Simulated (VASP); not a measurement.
# SiRu (Pm-3m) in VASP: settings compared, part 2 of 2

VASP 6.6.1. The steps go on from the part before.

### Step 3. Single point, PBEsol+U

INCAR

```
PREC = Accurate
ENCUT = 500
EDIFF = 1E-6
ISMEAR = -1
SIGMA = 0.05
LREAL = F
LASPH = T
NELM = 200
ALGO = Normal
ISIF = 2
LWAVE = F
LCHARG = F
LMAXMIX = 4
LDAU = T
LDAUTYPE = 2
LDAUL = 2 -1
LDAUU = 2 0
LDAUJ = 0 0
LDAUPRINT = 1
GGA = PS
NBANDS = 16
GGA_COMPAT = F
```

KPOINTS

```
Automatic mesh
0
Gamma
  9 9 9
```

POSCAR

```
SiRu
1.0
    2.9161240700      0.0000000000      0.0000000000
    0.0000000000      2.9161240700      0.0000000000
    0.0000000000      0.0000000000      2.9161240700
Ru Si
1 1
Direct
    0.0000000000      0.0000000000      0.0000000000
    0.5000000000      0.5000000000      0.5000000000
```

Potentials or basis: VASP PAW PBE potentials, release 64 (Ru_pv, Si).

The run is started by

```bash
> cat potpaw_PBE.64/Ru_pv/POTCAR potpaw_PBE.64/Si/POTCAR > POTCAR
> mpirun -np 1 vasp_std > vasp.out
```

OUTCAR:

```text
PREC = Accurate
   ENCUT = 500
   EDIFF = 1E-6
   ISMEAR = -1
   LREAL = F
   LASPH = T
   NELM = 200
   ISIF = 2
   GGA = PS

 ion  position               nearest neighbor table
   1  0.000  0.000  0.000-   2 2.53   2 2.53   2 2.53   2 2.53   2 2.53   2 2.53   2 2.53   2 2.53

   2  0.500  0.500  0.500-   1 2.53   1 2.53   1 2.53   1 2.53   1 2.53   1 2.53   1 2.53   1 2.53

  LATTYP: Found a simple cubic cell.
 ALAT       =     2.9161240700

  Lattice vectors:

 A1 = (   2.9161240700,   0.0000000000,   0.0000000000)
 A2 = (   0.0000000000,   2.9161240700,   0.0000000000)
 A3 = (   0.0000000000,   0.0000000000,   2.9161240700)

Analysis of symmetry for initial positions (statically):
=====================================================================
 Subroutine PRICEL returns:
 Original cell was already a primitive cell.

 Routine SETGRP: Setting up the symmetry group for a
 simple cubic supercell.

 Subroutine GETGRP returns: Found 48 space group operations
 (whereof 48 operations were pure point group operations)
 out of a pool of 48 trial point group operations.

The static configuration has the point symmetry O_h .

Analysis of symmetry for dynamics (positions and initial velocities):
=====================================================================
 Subroutine PRICEL returns:
 Original cell was already a primitive cell.

 Routine SETGRP: Setting up the symmetry group for a
 simple cubic supercell.

 Subroutine GETGRP returns: Found 48 space group operations
 (whereof 48 operations were pure point group operations)
 out of a pool of 48 trial point group operations.

The dynamic configuration has the point symmetry O_h .
[... 167 lines left out ...]
  o =  0.7025  v =  0.0000  0.0000  0.0000  0.0000  0.0000  0.0000  1.0000  0.0000  0.0096 -0.0000      0.0000  0.0000  0.0000  0.0000  0.0000  0.0000  0.0000  0.0000  0.0000  0.0000
  o =  0.7025  v =  0.0000  1.0000  0.0000  0.0096 -0.0000  0.0000  0.0000  0.0000  0.0000  0.0000      0.0000  0.0000  0.0000  0.0000  0.0000  0.0000  0.0000  0.0000  0.0000  0.0000
  o =  0.7025  v =  0.0000  0.0096  0.0000 -1.0000  0.0000  0.0000  0.0000  0.0000  0.0000  0.0000      0.0000  0.0000  0.0000  0.0000  0.0000  0.0000  0.0000  0.0000  0.0000  0.0000
  o =  0.7025  v =  0.0000  0.0000  0.0000  0.0000  0.0000  0.0000  0.0096  0.0000 -1.0000  0.0000      0.0000  0.0000  0.0000  0.0000  0.0000  0.0000  0.0000  0.0000  0.0000  0.0000
  o =  0.7025  v =  1.0000  0.0000  0.0000  0.0000  0.0000  0.0000  0.0000  0.0000  0.0000  0.0000      0.0000  0.0000  0.0000  0.0000  0.0000  0.0000  0.0000  0.0000  0.0000  0.0000
  o =  0.7025  v =  0.0000  0.0000  0.0000  0.0000  0.0000  1.0000  0.0000  0.0000  0.0000  0.0000      0.0000  0.0000  0.0000  0.0000  0.0000  0.0000  0.0000  0.0000  0.0000  0.0000

 number of electron      18.0000002 magnetization

 Free energy of the ion-electron system (eV)
  ---------------------------------------------------
  ext. energy  EPLUGINS =         0.00000000
  ---------------------------------------------------
  free energy    TOTEN  =       -15.07954461 eV

  energy without entropy =      -15.07695409  energy(sigma->0) =      -15.07824935

 E-fermi :  13.3968     XC(G=0): -13.3481

 val. band max:       13.3630792753   @ k =   0.4444   0.4444   0.3333
 cond. band min:      13.5816656925   @ k =   0.4444   0.4444   0.4444
 fundamental gap:      0.2185864172
 Fermi energy:        13.3968078391

 k-point     1 :       0.0000    0.0000    0.0000
  band No.  band energies     occupation
      1     -29.3384      2.00000
      2     -29.3384      2.00000
      3     -29.3384      2.00000
      4       0.1019      2.00000
      5       8.1738      2.00000
      6       8.1738      2.00000
[... 433 lines left out ...]
      3     -29.3261      2.00000
      4       3.8678      2.00000
      5       7.1897      2.00000
      6       8.3683      2.00000
[... 8 lines left out ...]
     15      24.4147      0.00000
     16      25.1453      0.00000

 [... further k-points ...]

------------------------ aborting loop because EDIFF is reached ----------------------------------------

  FORCE on cell =-STRESS in cart. coord.  units (eV):
  Direction    XX          YY          ZZ          XY          YZ          ZX
  --------------------------------------------------------------------------------------
  -------------------------------------------------------------------------------------
  Total       -0.5539836     -0.5539836     -0.5539836      0.0000000      0.0000000     -0.0000000
  in kB      -35.7922920    -35.7922920    -35.7922920      0.0000000      0.0000000     -0.0000000
  external PRESSURE =     -35.7922920 kB  Pullay stress =       0.0000000 kB

 VOLUME and BASIS-vectors are now :
 -----------------------------------------------------------------------------
  energy-cutoff  :      500.00
  volume of cell :       24.80
      direct lattice vectors                 reciprocal lattice vectors
     2.916124070  0.000000000  0.000000000     0.342920938  0.000000000  0.000000000
     0.000000000  2.916124070  0.000000000     0.000000000  0.342920938  0.000000000
     0.000000000  0.000000000  2.916124070     0.000000000  0.000000000  0.342920938

 POSITION                                       TOTAL-FORCE (eV/Angst)
 -----------------------------------------------------------------------------------
      0.00000      0.00000      0.00000         0.000000      0.000000      0.000000
      1.45806      1.45806      1.45806         0.000000      0.000000      0.000000
 -----------------------------------------------------------------------------------
    total drift:                               -0.000000      0.000000      0.000000

  FREE ENERGIE OF THE ION-ELECTRON SYSTEM (eV)
  ---------------------------------------------------
  free  energy   TOTEN  =       -15.0795446105 eV

  energy  without entropy=      -15.0769540928  energy(sigma->0) =      -15.07824935
```

OSZICAR:

```text
N       E                     dE             d eps       ncg     rms          rms(c)
DAV:   1     0.119943136842E+03    0.11994E+03   -0.98391E+03  1120   0.108E+03
DAV:   2    -0.137678776458E+02   -0.13371E+03   -0.12840E+03  1320   0.302E+02
DAV:   3    -0.157292791784E+02   -0.19614E+01   -0.19562E+01  1352   0.381E+01
DAV:   4    -0.157385953543E+02   -0.93162E-02   -0.93137E-02  1424   0.286E+00
DAV:   5    -0.157386840172E+02   -0.88663E-04   -0.88659E-04  1400   0.249E-01    0.179E+01
DAV:   6    -0.151683270759E+02    0.57036E+00   -0.27191E+00  1280   0.176E+01    0.439E+00
DAV:   7    -0.150903865988E+02    0.77940E-01   -0.32860E-01  1208   0.589E+00    0.411E+00
DAV:   8    -0.150791270172E+02    0.11260E-01   -0.57980E-02  1264   0.204E+00    0.392E-01
DAV:   9    -0.150794038067E+02   -0.27679E-03   -0.12843E-03  1408   0.364E-01    0.273E-01
DAV:  10    -0.150795520535E+02   -0.14825E-03   -0.27632E-04  1160   0.171E-01    0.234E-02
DAV:  11    -0.150795452725E+02    0.67810E-05   -0.15552E-05  1368   0.444E-02    0.872E-03
DAV:  12    -0.150795446105E+02    0.66200E-06   -0.42430E-07   840   0.652E-03
   1 F= -.15079545E+02 E0= -.15078249E+02  d E =-.259052E-02
```

Run time: 8.1 s. Hardware: 1 thread of Intel Xeon Platinum 8375C at 2.90GHz (Ice Lake), shared host; peak memory 0.14 GiB.

Results:

```yaml
Free_energy: -15.0795 eV
Pressure: -3.6 GPa
Band_gap_on_the_k_mesh: zero (band 9 reaches 13.58 eV, above the bottom of band 10 at 13.17 eV)
```

Levels at points of the mesh, in eV from the Fermi level:
| k point | band 5 | band 6 | band 7 | band 8 | band 9 | band 10 | band 11 | band 12 | band 13 | band 14 |
| --- | --- | --- | --- | --- | --- | --- | --- | --- | --- | --- |
| (0.00, 0.00, 0.00) | -5.22 | -5.22 | -1.23 | -1.23 | -1.23 | 2.56 | 2.56 | 2.56 | 9.36 | 9.36 |

Eigenvalues of the final occupation matrices:
| site | spin | trace | eigenvalues |
| --- | --- | --- | --- |
| site 1 d | 1 | 3.18 | 0.53 0.53 0.70 0.70 0.70 |
| site 1 d | 2 | 3.18 | 0.53 0.53 0.70 0.70 0.70 |

Caveat: the PAW data sets were made with another functional, which shifts forces and pressure a little; U without spin polarisation on a metal has little footing; the U is typed as a test and isn't derived for this compound.

### Step 4. Single point, PBE

INCAR

```
PREC = Accurate
ENCUT = 500
EDIFF = 1E-6
ISMEAR = -1
SIGMA = 0.04
LREAL = False
LASPH = True
NELM = 120
ALGO = Normal
ISIF = 2
LWAVE = False
LCHARG = False
GGA = PE
NBANDS = 16
GGA_COMPAT = False
```

KPOINTS

```
regular mesh
0
Gamma
  5 5 5
```

POSCAR is that of step 3.

Potentials or basis: VASP PAW PBE potentials, release 64 (Ru_pv, Si).

The run is started by

```bash
> cat potpaw_PBE.64/Ru_pv/POTCAR potpaw_PBE.64/Si/POTCAR > POTCAR
> mpirun -np 1 vasp_std > vasp.out
```

OUTCAR:

```text
PREC = Accurate
   ENCUT = 500
   EDIFF = 1E-6
   ISMEAR = -1
   LREAL = False
   LASPH = True
   NELM = 120
   ISIF = 2
   GGA = PE

 ion  position               nearest neighbor table
   1  0.000  0.000  0.000-   2 2.53   2 2.53   2 2.53   2 2.53   2 2.53   2 2.53   2 2.53   2 2.53

   2  0.500  0.500  0.500-   1 2.53   1 2.53   1 2.53   1 2.53   1 2.53   1 2.53   1 2.53   1 2.53

  LATTYP: Found a simple cubic cell.
 ALAT       =     2.9161240700

  Lattice vectors:

 A1 = (   2.9161240700,   0.0000000000,   0.0000000000)
 A2 = (   0.0000000000,   2.9161240700,   0.0000000000)
 A3 = (   0.0000000000,   0.0000000000,   2.9161240700)

Analysis of symmetry for initial positions (statically):
=====================================================================
 Subroutine PRICEL returns:
 Original cell was already a primitive cell.

 Routine SETGRP: Setting up the symmetry group for a
 simple cubic supercell.

 Subroutine GETGRP returns: Found 48 space group operations
 (whereof 48 operations were pure point group operations)
 out of a pool of 48 trial point group operations.

The static configuration has the point symmetry O_h .

Analysis of symmetry for dynamics (positions and initial velocities):
=====================================================================
 Subroutine PRICEL returns:
 Original cell was already a primitive cell.

 Routine SETGRP: Setting up the symmetry group for a
 simple cubic supercell.

 Subroutine GETGRP returns: Found 48 space group operations
 (whereof 48 operations were pure point group operations)
 out of a pool of 48 trial point group operations.

The dynamic configuration has the point symmetry O_h .

 Subroutine INISYM returns: Found 48 space group operations
 (whereof 48 operations are pure point group operations),
 and found     1 'primitive' translations

----------------------------------------------------------------------------------------

[... 96 lines left out ...]
     AMIX     =   0.40;   BMIX     =  1.00
     AMIX_MAG =   1.60;   BMIX_MAG =  1.00
  volume/ion in A,a.u.               =      12.40        83.67
  Fermi-wavevector in a.u.,A,eV,Ry     =   1.471272  2.780301 29.451737  2.164642
  Thomas-Fermi vector in A             =   2.586428
   LORBIT       =      0    0 simple, 1 ext, 2 COOP (PROOUT), +10 PAW based schemes
   GGA     = PE    functional components
   LHFCALC =     F    Hartree Fock is set to
   AEXX    =    0.0000 exact exchange contribution
   IVDW    =     0    specifies the selected vdW correction
   LEPSILON=     F    determine dielectric tensor
   LRPA    =     F    only Hartree local field effects (RPA)
 non-spin polarized calculation
  energy-cutoff  :      500.00
  volume of cell :       24.80
 maximum number of plane-waves:       655
 NGX is ok and might be reduce to    24
   NGX = 11   NGY = 11   NGZ = 11

 number of electron      18.0000002 magnetization

 Free energy of the ion-electron system (eV)
  ---------------------------------------------------
  ext. energy  EPLUGINS =         0.00000000
  ---------------------------------------------------
  free energy    TOTEN  =       -15.89850784 eV

  energy without entropy =      -15.89845904  energy(sigma->0) =      -15.89848344

 E-fermi :  13.2727     XC(G=0): -13.2449

 val. band max:       12.9377423066   @ k =   0.4000   0.4000   0.4000
 cond. band min:      13.5745488276   @ k =   0.4000   0.4000   0.4000
 fundamental gap:      0.6368065210
 Fermi energy:        13.2727239087

 k-point     1 :       0.0000    0.0000    0.0000
  band No.  band energies     occupation
      1     -29.3445      2.00000
      2     -29.3445      2.00000
      3     -29.3445      2.00000
      4       0.2208      2.00000
      5       8.3460      2.00000
      6       8.3460      2.00000
[... 167 lines left out ...]
      3     -29.5347      2.00000
      4       5.4410      2.00000
      5       6.7421      2.00000
      6       6.7421      2.00000
[... 8 lines left out ...]
     15      21.1426      0.00000
     16      24.5742      0.00000

------------------------ aborting loop because EDIFF is reached ----------------------------------------

  FORCE on cell =-STRESS in cart. coord.  units (eV):
  Direction    XX          YY          ZZ          XY          YZ          ZX
  --------------------------------------------------------------------------------------
  -------------------------------------------------------------------------------------
  Total        0.8257885      0.8257885      0.8257885     -0.0000000      0.0000000     -0.0000000
  in kB       53.3533184     53.3533184     53.3533184     -0.0000000      0.0000000     -0.0000000
  external PRESSURE =      53.3533184 kB  Pullay stress =       0.0000000 kB

 VOLUME and BASIS-vectors are now :
 -----------------------------------------------------------------------------
  energy-cutoff  :      500.00
  volume of cell :       24.80
      direct lattice vectors                 reciprocal lattice vectors
     2.916124070  0.000000000  0.000000000     0.342920938  0.000000000  0.000000000
     0.000000000  2.916124070  0.000000000     0.000000000  0.342920938  0.000000000
     0.000000000  0.000000000  2.916124070     0.000000000  0.000000000  0.342920938

 POSITION                                       TOTAL-FORCE (eV/Angst)
 -----------------------------------------------------------------------------------
      0.00000      0.00000      0.00000         0.000000      0.000000      0.000000
      1.45806      1.45806      1.45806         0.000000      0.000000      0.000000
 -----------------------------------------------------------------------------------
    total drift:                               -0.000000      0.000000      0.000000

  FREE ENERGIE OF THE ION-ELECTRON SYSTEM (eV)
  ---------------------------------------------------
  free  energy   TOTEN  =       -15.8985078371 eV

  energy  without entropy=      -15.8984590366  energy(sigma->0) =      -15.89848344
```

OSZICAR:

```text
N       E                     dE             d eps       ncg     rms          rms(c)
DAV:   1     0.122692870189E+03    0.12269E+03   -0.99978E+03   320   0.109E+03
DAV:   2    -0.144627343461E+02   -0.13716E+03   -0.13323E+03   352   0.305E+02
DAV:   3    -0.165497345082E+02   -0.20870E+01   -0.20811E+01   400   0.394E+01
DAV:   4    -0.165580734319E+02   -0.83389E-02   -0.83385E-02   384   0.280E+00
DAV:   5    -0.165581511225E+02   -0.77691E-04   -0.77689E-04   416   0.245E-01    0.169E+01
DAV:   6    -0.160225415947E+02    0.53561E+00   -0.27189E+00   352   0.176E+01    0.421E+00
DAV:   7    -0.159159678128E+02    0.10657E+00   -0.30679E-01   320   0.596E+00    0.396E+00
DAV:   8    -0.158988739192E+02    0.17094E-01   -0.36357E-02   352   0.136E+00    0.417E-01
DAV:   9    -0.158985260190E+02    0.34790E-03   -0.74360E-04   392   0.239E-01    0.283E-01
DAV:  10    -0.158985177656E+02    0.82534E-05   -0.17111E-04   384   0.119E-01    0.464E-02
DAV:  11    -0.158985087625E+02    0.90031E-05   -0.11064E-05   376   0.337E-02    0.844E-03
DAV:  12    -0.158985078371E+02    0.92544E-06   -0.37612E-07   248   0.464E-03
   1 F= -.15898508E+02 E0= -.15898483E+02  d E =-.488005E-04
```

It took 6.9 s on 1 thread of AMD EPYC 7R13, shared host; peak memory 0.11 GiB.

What came out:

- Free energy: -15.8985 eV
- Pressure: 5.3 GPa
- Band gap on the k mesh: 0.64 eV, direct

Levels at points of the mesh, in eV from the valence-band top:
```csv
k point,band 7,band 8,band 9,band 10,band 11,band 12
"(0.00, 0.00, 0.00)",-0.34,-0.34,-0.34,3.13,3.13,3.13
```

Caveat: the k points lie up to 0.43 Å⁻¹ apart.

### Step 5. Overview

```csv
level,U,k mesh,smearing,gap on the mesh (eV),pressure (GPa)
PBEsol,-,6 × 6 × 6,fermi-dirac 0.05 eV,none,-1.0
PBEsol+U,Ru d U = 2.0 eV,9 × 9 × 9,fermi-dirac 0.05 eV,none,-3.6
PBE,-,5 × 5 × 5,fermi-dirac 0.04 eV,0.64,5.3
```

Alike in all rows: task single point; potentials or basis VASP PAW PBE potentials, release 64 (Ru_pv, Si); no spin polarisation; cell as given; cutoff (eV) 500.

Caveats: some runs use coarse meshes; the PAW data sets were made with another functional, which shifts forces and pressure a little (some runs); U without spin polarisation on a metal has little footing (some runs); the U is typed as a test and isn't derived for this compound (some runs).

Total energies depend on the potentials used, so only differences within one code and one set of settings carry meaning.
